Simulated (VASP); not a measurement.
# B (P6_3/mmc) in VASP: further runs

Runs on B. Level: PBEsol. Tasks: relaxation of cell and atoms.

All numbers are computed with VASP 6.6.1; they aren't measurements. Logs are shortened: lines on timing, memory, paths and dates and some standing lists are left out, and cuts for length are marked.

## 1. The cell of the first run

Symmetry: P6_3/mmc, No. 194, hexagonal system. The conventional cell has a = 1.665 Å, b = 1.665 Å, c = 3.003 Å, α = 90.00°, β = 90.00°, γ = 120.00°. B (site symmetry -6m2) has 12 B at 1.66 to 1.78 Å within 2.2 Å.

This isn't the form of B at room conditions, which is rhombohedral.

## 2. Relaxation of cell and atoms, PBEsol, target pressure 320 GPa, at which the enthalpy is minimised

File INCAR:

```
PREC = Accurate ; ENCUT = 500
EDIFF = 1E-7 ; ISMEAR = -1
SIGMA = 0.08 ; LREAL = False
LASPH = True ; NELM = 120
ALGO = Normal ; ISIF = 3
LWAVE = False ; LCHARG = False
GGA = PS ; IBRION = 2
NSW = 32 ; EDIFFG = -0.005
PSTRESS = 3200.0 ; GGA_COMPAT = False
NELMIN = 4
```

File KPOINTS:

```
Automatic mesh
0
Gamma
  24 24 13
```

File POSCAR:

```
B
1.0
    1.6647145096      0.0000000000      0.0000000000
   -0.8323572548      1.4416850554      0.0000000000
    0.0000000000      0.0000000000      3.0026003224
B
2
Direct
    0.3333333333      0.6666666667      0.2500000000
    0.6666666667      0.3333333333      0.7500000000
```

Potentials or basis: VASP PAW PBE potentials, release 64 (B).

Started as:

```bash
> cat potpaw_PBE.64/B/POTCAR > POTCAR
> mpirun -np 1 vasp_std > vasp.out
```

OUTCAR:

```text
PREC = Accurate
   ENCUT = 500
   EDIFF = 1E-7
   ISMEAR = -1
   LREAL = False
   LASPH = True
   NELM = 120
   ISIF = 3
   GGA = PS
   IBRION = 2
   NSW = 32
   EDIFFG = -0.005
   PSTRESS = 3200.0
   NELMIN = 4

 ion  position               nearest neighbor table
   1  0.333  0.667  0.250-   2 1.78   2 1.78   2 1.78   2 1.78   2 1.78   2 1.78
   2  0.667  0.333  0.750-   1 1.78   1 1.78   1 1.78   1 1.78   1 1.78   1 1.78

  LATTYP: Found a hexagonal cell.
 ALAT       =     1.6647145096
 C/A-ratio  =     1.8036728250

  Lattice vectors:

 A1 = (   1.6647145096,   0.0000000000,   0.0000000000)
 A2 = (  -0.8323572548,   1.4416850554,   0.0000000000)
 A3 = (   0.0000000000,   0.0000000000,   3.0026003224)

Analysis of symmetry for initial positions (statically):
=====================================================================
 Subroutine PRICEL returns:
 Original cell was already a primitive cell.

 Routine SETGRP: Setting up the symmetry group for a
 hexagonal supercell.

 Subroutine GETGRP returns: Found 24 space group operations
 (whereof 12 operations were pure point group operations)
 out of a pool of 24 trial point group operations.

The static configuration has the point symmetry D_3d.
 The point group associated with its full space group is D_6h.

Analysis of symmetry for dynamics (positions and initial velocities):
=====================================================================
 Subroutine PRICEL returns:
 Original cell was already a primitive cell.

 Routine SETGRP: Setting up the symmetry group for a
 hexagonal supercell.

 Subroutine GETGRP returns: Found 24 space group operations
 (whereof 12 operations were pure point group operations)
 out of a pool of 24 trial point group operations.

The dynamic configuration has the point symmetry D_3d.
 The point group associated with its full space group is D_6h.

 Subroutine INISYM returns: Found 24 space group operations
 (whereof 12 operations are pure point group operations),
 and found     1 'primitive' translations

----------------------------------------------------------------------------------------

                                     Primitive cell

  volume of cell :       7.2062

  direct lattice vectors                    reciprocal lattice vectors
     1.664714510  0.000000000  0.000000000     0.600703601  0.346816386  0.000000000
    -0.832357255  1.441685055  0.000000000     0.000000000  0.693632771  0.000000000
     0.000000000  0.000000000  3.002600322     0.000000000  0.000000000  0.333044659

  length of vectors
     1.664714510  1.664714510  3.002600322     0.693632771  0.693632771  0.333044659

  position of ions in fractional coordinates (direct lattice)
     0.333333333  0.666666667  0.250000000
     0.666666667  0.333333333  0.750000000

  ion indices of the primitive-cell ions
   primitive index   ion index
                 1           1
                 2           2

----------------------------------------------------------------------------------------

 KPOINTS: Automatic mesh

Automatic generation of k-mesh.
 Grid dimensions read from file:
 generate k-points for:   24   24   13

 Generating k-lattice:

  Cartesian coordinates                     Fractional coordinates (reciprocal lattice)
     0.025029317  0.014450683  0.000000000     0.041666667 -0.000000000  0.000000000
     0.000000000  0.028901365  0.000000000     0.000000000  0.041666667  0.000000000
     0.000000000  0.000000000  0.025618820     0.000000000  0.000000000  0.076923077

  Length of vectors
     0.028901365  0.028901365  0.025618820

  Shift w.r.t. Gamma in fractional coordinates (k-lattice)
     0.000000000  0.000000000  0.000000000

 Subroutine IBZKPT returns following result:
 ===========================================

 Found    427 irreducible k-points:

 Following reciprocal coordinates:
            Coordinates               Weight
  0.000000  0.000000  0.000000      1.000000
  0.041667 -0.000000  0.000000      6.000000
  0.083333  0.000000  0.000000      6.000000
  0.125000  0.000000  0.000000      6.000000
  0.166667  0.000000  0.000000      6.000000
  0.208333  0.000000  0.000000      6.000000
[... 16 lines left out ...]
  0.416667  0.041667  0.000000     12.000000
  0.458333  0.041667  0.000000     12.000000
 [... further k-points ...]
   k-points           NKPTS =    427   k-points in BZ     NKDIM =    427   number of bands    NBANDS=      7
   number of dos      NEDOS =    301   number of ions     NIONS =      2
   total plane-waves  NPLWV =   3456
   dimension x,y,z NGX =    12 NGY =   12 NGZ =   24
   dimension x,y,z NGXF=    24 NGYF=   24 NGZF=   48
   ions per type =               2
   NGX,Y,Z   is equivalent  to a cutoff of  11.98, 11.98, 13.29 a.u.
   NGXF,Y,Z  is equivalent  to a cutoff of  23.97, 23.97, 26.58 a.u.
 SYSTEM =  unknown system
   PREC   = accura    normal or accurate (medium, high low for compatibility)
   ISTART =      0    job   : 0-new  1-cont  2-samecut
   ICHARG =      2    charge: 1-file 2-atom 10-const
   ISPIN  =      1    spin polarized calculation?
   LNONCOLLINEAR =      F non collinear calculations
   LSORBIT =      F    spin-orbit coupling
   LASPH  =      T    aspherical Exc in radial PAW
   ENCUT  =  500.0 eV  36.75 Ry    6.06 a.u.   3.04  3.04  5.47*2*pi/ulx,y,z
   NELM   =    120;   NELMIN=  4; NELMDL= -5     # of ELM steps
   EDIFF  = 0.1E-06   stopping-criterion for ELM
   LREAL  =      F    real-space projection
   EDIFFG = -.5E-02   stopping-criterion for IOM
   NSW    =     32    number of steps for IOM
   IBRION =      2    ionic relax: 0-MD 1-quasi-New 2-CG
   NFREE  =      1    steps in history (QN), initial steepest desc. (CG)
   ISIF   =      3    stress and relaxation
   ISYM   =      2    0-nonsym 1-usesym 2-fastsym
   POTIM  = 0.5000    time-step for ionic-motion
   TEBEG  =    0.0;   TEEND  =   0.0 temperature during run
   PSTRESS= 3200.0 pullay stress
   NELECT =       6.0000    total number of electrons
   NUPDOWN=      -1.0000    fix difference up-down
   EMIN   =  10.00;   EMAX   =-10.00  energy-range for DOS
   EFERMI =   0.00;   METHOD = LEGACY
   ISMEAR =    -1;   SIGMA  =   0.08  broadening in eV -4-tet -1-fermi 0-gaus
   EFERMI_NEDOS =   21; number of points for ismear=-14 and -15
   IALGO  =     38    algorithm
   IMIX   =      4    mixing-type and parameters
     AMIX     =   0.40;   BMIX     =  1.00
     AMIX_MAG =   1.60;   BMIX_MAG =  1.00
  volume/ion in A,a.u.               =       3.60        24.31
  Fermi-wavevector in a.u.,A,eV,Ry     =   1.540125  2.910415 32.272822  2.371986
  Thomas-Fermi vector in A             =   2.646256
   LORBIT       =      0    0 simple, 1 ext, 2 COOP (PROOUT), +10 PAW based schemes
   GGA     = PS    functional components
   LHFCALC =     F    Hartree Fock is set to
   AEXX    =    0.0000 exact exchange contribution
   IVDW    =     0    specifies the selected vdW correction
   LEPSILON=     F    determine dielectric tensor
   LRPA    =     F    only Hartree local field effects (RPA)
 conjugate gradient relaxation of ions
 non-spin polarized calculation
  energy-cutoff  :      500.00
  volume of cell :        7.21
 maximum number of plane-waves:       193
 NGX is ok and might be reduce to    12

--------------------------------------- Ionic step        1  -------------------------------------------

 number of electron       6.0000000 magnetization

 Free energy of the ion-electron system (eV)
  ---------------------------------------------------
  ext. energy  EPLUGINS =         0.00000000
  ---------------------------------------------------
  free energy    TOTEN  =        -8.05219096 eV

  energy without entropy =       -8.04579789  energy(sigma->0) =       -8.04899442

------------------------ aborting loop because EDIFF is reached ----------------------------------------

  FORCE on cell =-STRESS in cart. coord.  units (eV):
  Direction    XX          YY          ZZ          XY          YZ          ZX
  --------------------------------------------------------------------------------------
  -------------------------------------------------------------------------------------
  Total       14.4843782     14.4843782     14.4484434     -0.0000000     -0.0000000      0.0000000
  in kB     3220.3475826   3220.3475828   3212.3581289     -0.0000000     -0.0000000      0.0000000
  external PRESSURE =      17.6844314 kB  Pullay stress =    3200.0000000 kB
[... 137 lines left out ...]
  enthalpy is  TOTEN    =         6.3406074587 eV   P V=       14.4146207896

--------------------------------------- Ionic step        5  -------------------------------------------

 number of electron       6.0000000 magnetization

 Free energy of the ion-electron system (eV)
  ---------------------------------------------------
  ext. energy  EPLUGINS =         0.00000000
  ---------------------------------------------------
  free energy    TOTEN  =        -8.07323394 eV

  energy without entropy =       -8.06676036  energy(sigma->0) =       -8.06999715

 E-fermi :  17.4235     XC(G=0): -15.2246

 val. band max:       17.4041827455   @ k =   0.4583   0.0000   0.2308
 cond. band min:      17.4274030434   @ k =   0.3750   0.1667   0.2308
 fundamental gap:      0.0232202978
 Fermi energy:        17.4235477240

 k-point     1 :       0.0000    0.0000    0.0000
  band No.  band energies     occupation
      1      -8.1596      2.00000
      2       1.1608      2.00000
      3       8.9670      2.00000
      4      37.5177      0.00000
      5      40.4286      0.00000
      6      40.4286      0.00000
      7      43.7777      0.00000
[... 221 lines left out ...]
 k-point    24 :       0.4583    0.0417    0.0000
  band No.  band energies     occupation
      1       2.5762      2.00000
      2       6.3026      2.00000
      3      15.9483      2.00000
      4      19.4678      0.00000
      5      21.4087      0.00000
      6      25.2851      0.00000
      7      29.7465      0.00000

 [... further k-points ...]
[... 5 lines left out ...]
  --------------------------------------------------------------------------------------
  -------------------------------------------------------------------------------------
  Total       14.4122419     14.4122419     14.4141959      0.0000000     -0.0000000      0.0000000
  in kB     3199.6452567   3199.6452570   3200.0790586      0.0000000     -0.0000000      0.0000000
  external PRESSURE =      -0.2101426 kB  Pullay stress =    3200.0000000 kB
[... 17 lines left out ...]
  FREE ENERGIE OF THE ION-ELECTRON SYSTEM (eV)
  ---------------------------------------------------
  free  energy   TOTEN  =        -8.0732339382 eV

  energy  without entropy=       -8.0667603585  energy(sigma->0) =       -8.06999715

  enthalpy is  TOTEN    =         6.3406058386 eV   P V=       14.4138397767

 reached required accuracy - stopping structural energy minimisation
```

Run time: 21 s. Hardware: 1 thread of Intel Xeon (Emerald Rapids), shared host; peak memory 0.12 GiB.

What came out:

| Item | Value |
| --- | --- |
| Free energy | -8.0732 eV |
| Relaxed volume | 3.61 Å³/atom |
| Relaxed cell | a = 1.666 Å, b = 1.666 Å, c = 3.003 Å, α = 90.00°, β = 90.00°, γ = 120.00° |
| Space group after relaxing (to 0.1 Å) | P6_3/mmc (No. 194) |
| Energy change on relaxing (the run minimises the enthalpy) | -10.5 meV/atom |
| Ionic steps | 5 |
| Pressure after relaxing | 320.0 GPa |
| Band gap on the k mesh | zero (bands 3 and 4 overlap by 10.75 eV) |

The path:
```
step  energy change (eV)  largest force (eV/Å)  pressure (GPa)  volume (Å³)
   1              0.0000                0.0000          321.77         7.21
   2             -0.0826                0.0000          314.85         7.25
   3             -0.0214                0.0000          319.98         7.22
   4             -0.0218                0.0000          319.94         7.22
   5             -0.0210                0.0000          319.98         7.22
```

Final structure:
```yaml
crystal:
  lattice:
    - [1.66584, 0.00000, 0.00000]
    - [-0.83292, 1.44266, 0.00000]
    - [0.00000, 0.00000, 3.00293]
  atoms:
    - { symbol: B, position: [0.33333, 0.66667, 0.25000] }
    - { symbol: B, position: [0.66667, 0.33333, 0.75000] }
```

Caveat: the cell is relaxed towards a set pressure, so the run minimises the enthalpy, not the energy; the PAW data sets were made with another functional, which shifts forces and pressure a little.

## 3. Relaxation of cell and atoms, PBEsol, target pressure 320 GPa, at which the enthalpy is minimised

This run uses another cell than the first one, of 3.59 Å³/atom.

File INCAR:

```
PREC = Accurate
ENCUT = 500
EDIFF = 1E-7
ISMEAR = -1
SIGMA = 0.08
LREAL = False
LASPH = True
NELM = 120
ALGO = Normal
ISIF = 3
LWAVE = False
LCHARG = False
GGA = PS
IBRION = 2
NSW = 60
EDIFFG = -0.005
PSTRESS = 3200.0
GGA_COMPAT = False
NELMIN = 4
```

KPOINTS is that of step 2.

File POSCAR:

```
B
1.0
    1.7240000450      0.0000000000      0.0000000000
   -0.8620000225      1.4930278350      0.0000000000
    0.0000000000      0.0000000000      2.7928800728
B
2
Direct
    0.3333333333      0.6666666667      0.2500000000
    0.6666666667      0.3333333333      0.7500000000
```

Potentials or basis: VASP PAW PBE potentials, release 64 (B).

Started as:

```bash
> cat potpaw_PBE.64/B/POTCAR > POTCAR
> mpirun -np 1 vasp_std > vasp.out
```

OUTCAR:

```text
PREC = Accurate
   ENCUT = 500
   EDIFF = 1E-7
   ISMEAR = -1
   LREAL = False
   LASPH = True
   NELM = 120
   ISIF = 3
   GGA = PS
   IBRION = 2
   NSW = 60
   EDIFFG = -0.005
   PSTRESS = 3200.0
   NELMIN = 4

 ion  position               nearest neighbor table
   1  0.333  0.667  0.250-   2 1.71   2 1.71   2 1.71   2 1.71   2 1.71   2 1.71
   2  0.667  0.333  0.750-   1 1.71   1 1.71   1 1.71   1 1.71   1 1.71   1 1.71

  LATTYP: Found a hexagonal cell.
 ALAT       =     1.7240000450
 C/A-ratio  =     1.6199999999

  Lattice vectors:

 A1 = (   1.7240000450,   0.0000000000,   0.0000000000)
 A2 = (  -0.8620000225,   1.4930278350,   0.0000000000)
 A3 = (   0.0000000000,   0.0000000000,   2.7928800728)

Analysis of symmetry for initial positions (statically):
[... 376 lines left out ...]
  energy without entropy =       -8.06605736  energy(sigma->0) =       -8.06929638

 E-fermi :  17.4247     XC(G=0): -15.2250

 val. band max:       17.4053885375   @ k =   0.4583  -0.0000   0.2308
 cond. band min:      17.4280143374   @ k =   0.3750   0.1667   0.2308
 fundamental gap:      0.0226257999
 Fermi energy:        17.4247254698

 k-point     1 :       0.0000    0.0000    0.0000
  band No.  band energies     occupation
      1      -8.1594      2.00000
      2       1.1616      2.00000
      3       8.9687      2.00000
      4      37.5238      0.00000
      5      40.4295      0.00000
      6      40.4295      0.00000
      7      43.7791      0.00000
[... 221 lines left out ...]
 k-point    24 :       0.4583    0.0417    0.0000
  band No.  band energies     occupation
      1       2.5764      2.00000
      2       6.3034      2.00000
      3      15.9492      2.00000
      4      19.4700      0.00000
      5      21.4103      0.00000
      6      25.2871      0.00000
      7      29.7479      0.00000

 [... further k-points ...]

------------------------ aborting loop because EDIFF is reached ----------------------------------------

  FORCE on cell =-STRESS in cart. coord.  units (eV):
  Direction    XX          YY          ZZ          XY          YZ          ZX
  --------------------------------------------------------------------------------------
  -------------------------------------------------------------------------------------
  Total       14.4124158     14.4124158     14.4216586     -0.0000000      0.0000000      0.0000000
  in kB     3199.9513508   3199.9513490   3202.0035082     -0.0000000      0.0000000      0.0000000
  external PRESSURE =       0.6354027 kB  Pullay stress =    3200.0000000 kB
[... 21 lines left out ...]
  energy  without entropy=       -8.0660573605  energy(sigma->0) =       -8.06929638

  enthalpy is  TOTEN    =         6.3400995099 eV   P V=       14.4126349036

 reached required accuracy - stopping structural energy minimisation
```

It took 95 s on 1 thread of Intel Xeon 8481C, shared host; peak memory 0.12 GiB.

What came out:

| Quantity | Value |
| --- | --- |
| Free energy | -8.0725 eV |
| Relaxed volume | 3.61 Å³/atom |
| Relaxed cell | a = 1.666 Å, b = 1.666 Å, c = 3.003 Å, α = 90.00°, β = 90.00°, γ = 120.00° |
| Space group after relaxing (to 0.1 Å) | P6_3/mmc (No. 194) |
| Energy change on relaxing (the run minimises the enthalpy) | -56.5 meV/atom |
| Ionic steps | 12 |
| Pressure after relaxing | 320.1 GPa |
| Band gap on the k mesh | zero (bands 3 and 4 overlap by 10.75 eV) |

Step by step:
| step | energy change (eV) | largest force (eV/Å) | pressure (GPa) | volume (Å³) |
| --- | --- | --- | --- | --- |
| 1 | 0.0000 | 0.0000 | 320.03 | 7.19 |
| 2 | -0.0312 | 0.0000 | 323.11 | 7.18 |
| 3 | -0.0274 | 0.0000 | 324.37 | 7.18 |
| 4 | -0.0170 | 0.0000 | 326.83 | 7.17 |
| 5 | 0.0308 | 0.0000 | 334.00 | 7.15 |
| 6 | -0.0090 | 0.0000 | 328.32 | 7.16 |
| 7 | 0.0032 | 0.0000 | 330.19 | 7.16 |
| 8 | -0.0057 | 0.0000 | 328.88 | 7.16 |
| 9 | -0.4641 | 0.0000 | 291.37 | 7.40 |
| 10 | -0.1147 | 0.0000 | 319.97 | 7.22 |
| 11 | -0.1125 | 0.0000 | 320.15 | 7.22 |
| 12 | -0.1131 | 0.0000 | 320.06 | 7.22 |

Final structure:
```
B
1.0
     1.66581    0.00000    0.00000
    -0.83291    1.44264    0.00000
     0.00000    0.00000    3.00276
B
2
Cartesian
  0.0000 0.9618 0.7507
  0.8329 0.4809 2.2521
```

Caveat: the cell is relaxed towards a set pressure, so the run minimises the enthalpy, not the energy; the PAW data sets were made with another functional, which shifts forces and pressure a little.

The gap in the log of VASP goes by the Fermi energy; the results here count the filled bands.